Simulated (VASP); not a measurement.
## LiBr: single point with PBE+D3(BJ)

The system is LiBr.

```
Li Br
1.0
     0.00000    2.72269    2.72269
     2.72269    0.00000    2.72269
     2.72269    2.72269    0.00000
Li Br
1 1
Cartesian
  0.0000 0.0000 0.0000
  2.7227 2.7727 2.7227
```

```yaml
Program: VASP 6.6.1
Task: single point
Functional: PBE
Dispersion: D3(BJ)
Potentials_or_basis: VASP PAW PBE potentials, release 64 (Li_sv, Br)
Cutoff: 750 eV
k_mesh: 2 × 2 × 2
Occupations: fermi-dirac, width 0.00861733 eV
Spin: no spin polarisation
```

```yaml
Pressure: 4.6 GPa
Largest_force: 0.008 eV/Å
Band_gap_on_the_k_mesh: 4.99 eV, direct
Dispersion_energy_per_atom: -0.248 eV
```

Forces in eV/Å, atoms in the order of the input:
```
Li   0.000  0.008  0.000
Br   0.000 -0.008  0.000
```

Stress tensor (GPa, compression positive):
```
4.61 0.00 0.00
0.00 4.70 0.00
0.00 0.00 4.61
```

Levels at points of the mesh, in eV from the valence-band top:
```
           k point  band 3  band 4  band 5  band 6  band 7  band 8
(0.00, 0.00, 0.00)    0.00    0.00    0.00    4.99   10.38   10.38
(0.50, 0.00, 0.00)   -3.07   -0.28   -0.28    5.52    7.92    7.93
(0.50, 0.50, 0.00)   -3.08   -1.23   -1.23    6.11    6.94   11.85
(0.50, 0.00, 0.50)   -3.08   -1.23   -1.23    6.11    6.95   11.86
```

Wall time 11 s on 1 thread of Intel Xeon 8259CL (shared host), peak memory 0.2 GiB.

Caveat: the k points lie up to 1.00 Å⁻¹ apart; three body term missing. PBE gaps usually lie below the measured ones, often by a third to a half.
